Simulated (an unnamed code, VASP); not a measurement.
Two plane-wave programs on SnTe

Contents of INCAR:

```
ALGO     = Normal         # electronic algorithm
EDIFF    = 1E-6           # SCF threshold, eV
ENCUT    = 500            # plane-wave cutoff, eV
GGA      = PE             # functional
GGA_COMPAT= F            
ISIF     = 2              # what is computed and relaxed
ISMEAR   = -1             # smearing method
LASPH    = T              # aspherical terms in the spheres
LCHARG   = F              # write CHGCAR
LREAL    = F              # projectors in reciprocal space
LWAVE    = F              # write WAVECAR
NBANDS   = 28             # bands
NELM     = 120            # most SCF steps
PREC     = Accurate       # precision mode
SIGMA    = 0.05           # smearing width, eV
```

The input KPOINTS:

```
k-points
0
Gamma
  9 9 5
```

POSCAR

```
SnTe
1.0
    4.4570484574      0.0000000000      0.0000000000
   -2.2285242287      3.8599171900      0.0000000000
    0.0000000000      0.0000000000      5.3443244474
Sn Te
2 2
Direct
    0.3333333333      0.6666666667     -0.0620037483
    0.6666666667      0.3333333333      0.4379962517
    0.3333333333      0.6666666667      0.4380037483
    0.6666666667      0.3333333333      0.9380037483
```

Input for the unnamed code:

```yaml
crystal:
  lattice:
    - [4.4570484574, 0.0, 0.0]
    - [-2.2285242287, 3.85991719, 0.0]
    - [0.0, 0.0, 5.3443244474]
  atoms:
    - { symbol: Sn, position: [0.3333333333, 0.6666666667, -0.0620037483] }
    - { symbol: Sn, position: [0.6666666667, 0.3333333333, 0.4379962517] }
    - { symbol: Te, position: [0.3333333333, 0.6666666667, 0.4380037483] }
    - { symbol: Te, position: [0.6666666667, 0.3333333333, 0.9380037483] }
kpoints:
  mp_grid: { grid: [9, 9, 5] }
scf:
  occupations: { method: fermi_dirac, width: 0.05 }
hamiltonian:
  xc: pbe
  pseudopotentials: { kind: nc }
output:
  forces: true
  stress: true
  eigenvalues: true
```

Change from the starting cell: volume scaled by 0.55, norm-conserving files.

Alike in both runs: task single point; functional PBE; k mesh 9 × 9 × 5; occupations fermi-dirac, width 0.05 eV; no spin polarisation.

|  | VASP | unnamed code |
| --- | --- | --- |
| version | VASP 6.6.1 | unnamed code |
| potentials or method | VASP PAW PBE potentials, release 64 (Sn_d, Te) | scalar-relativistic |
| plane-wave cutoff (eV) | 500 | 1120 |
| valence electrons in the cell | 40 | 60 |

```tsv
	VASP	unnamed code	unnamed code less VASP
pressure (GPa)	55.4	55.5	+0.12
traceless stress, the component that is largest in VASP (GPa)	0.06	0.00	-0.069
```

Both programs put the cell under a high pressure, so it lies far from rest at this level. With one functional, cell and mesh, what is left measures potentials, basis and numerics. VASP's potentials hold 40 valence electrons a cell and the unnamed code's 60, so a difference there can come from the potentials and not from the codes. The unnamed code's warnings: structure snapped to symmetry.

Spin-orbit coupling is off throughout.

Cost of the runs:

- unnamed code: 32 s of wall time on 1 thread of an Intel Xeon Platinum 8488C (Sapphire Rapids), started by `dft run input.yaml --threads 1 --pin off --max-ram 3072MiB --backend cpu --events-out ev --progress --plain --runs-dir out`.

Each run was timed once on a shared host, so it is rough. A run may also have computed things that aren't shown. The unnamed code was a development build.
